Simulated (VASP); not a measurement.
# AlCr2C: single point with PBE

The system is AlCr2C.

```
Al Cr C
1.0
     3.81128    0.00000    0.00000
     0.00000    3.81128    0.00000
     0.00000    0.00000    3.55296
Al Cr C
1 2 1
Direct
  0.50000 0.50000 0.45944
  0.50000 0.00000 0.95921
  0.00000 0.50000 0.95921
  0.00000 0.00000 0.95930
```

The cell was generated, and may not be a known phase.

```yaml
Program: VASP 6.6.1
Task: single point
Functional: PBE
Potentials_or_basis: VASP PAW PBE potentials, release 64 (Al, Cr_pv, C)
Cutoff: 520 eV
k_mesh: 6 × 6 × 4
Occupations: gaussian, width 0.1 eV
Spin: collinear spin, ferromagnetic start
Starting_moments: "[0.0, -3.0, -3.0, 0.0] μB"
```

```yaml
Pressure: 0.5 GPa
Largest_force: 0.008 eV/Å
Net_moment: -0.65 μB per cell
Site_moments: Al +0.01; Cr -0.33; C +0.03 μB
Valence_electrons_inside_the_program's_atomic_spheres: Al 0.83; Cr 11.05; C 2.42
```

Forces in eV/Å, atoms in the order of the input:
```
Al   0.000  0.000 -0.008
Cr   0.000  0.000  0.004
Cr   0.000  0.000  0.004
C    0.000  0.000  0.001
```

Stress tensor (GPa, compression positive):
```
 0.90  0.00  0.00
 0.00  0.90  0.00
 0.00  0.00 -0.37
```

Levels at points of the mesh, in eV from the Fermi level:
Spin up:
```csv
k point,band 12,band 13,band 14,band 15,band 16,band 17,band 18,band 19
"(0.00, 0.00, 0.00)",-1.43,-0.64,-0.64,-0.46,-0.38,0.98,0.98,1.40
"(0.50, 0.00, 0.00)",-2.05,-0.95,-0.87,-0.83,0.00,0.29,0.45,3.27
"(0.50, 0.50, 0.00)",-2.26,-2.26,-1.77,-0.23,-0.23,1.14,1.28,2.97
"(0.00, 0.00, 0.50)",-1.74,-0.70,-0.70,0.60,0.74,0.74,1.01,1.11
"(0.50, 0.00, 0.50)",-2.42,-0.93,-0.48,-0.26,0.47,0.96,1.09,1.65
"(0.50, 0.50, 0.50)",-1.37,-0.50,-0.50,-0.12,-0.12,0.88,1.09,1.09
```
Spin down:
| k point | band 12 | band 13 | band 14 | band 15 | band 16 | band 17 | band 18 | band 19 | band 20 | band 21 |
| --- | --- | --- | --- | --- | --- | --- | --- | --- | --- | --- |
| (0.00, 0.00, 0.00) | -1.44 | -0.93 | -0.93 | -0.66 | -0.43 | 0.64 | 0.64 | 1.07 | 2.27 | 4.67 |
| (0.50, 0.00, 0.00) | -2.18 | -1.24 | -1.07 | -1.03 | -0.29 | -0.05 | 0.11 | 3.15 | 3.44 | 4.71 |
| (0.50, 0.50, 0.00) | -2.44 | -2.44 | -1.99 | -0.54 | -0.54 | 0.82 | 0.91 | 2.73 | 2.73 | 4.78 |
| (0.00, 0.00, 0.50) | -1.92 | -0.69 | -0.69 | 0.27 | 0.41 | 0.41 | 0.71 | 1.18 | 1.19 | 2.27 |
| (0.50, 0.00, 0.50) | -2.50 | -1.17 | -0.66 | -0.56 | 0.17 | 0.65 | 0.74 | 1.40 | 1.44 | 3.27 |
| (0.50, 0.50, 0.50) | -1.41 | -0.75 | -0.75 | -0.19 | -0.19 | 0.57 | 0.74 | 0.74 | 0.79 | 3.75 |

Run time: 4.1 min on 1 thread of Intel Xeon 8259CL, on a shared host, peak memory 0.22 GiB.

Caveat: the k points lie up to 0.44 Å⁻¹ apart; an empty level that is flat over the whole mesh can mark a ghost state of the potentials, or a narrow d or f band.
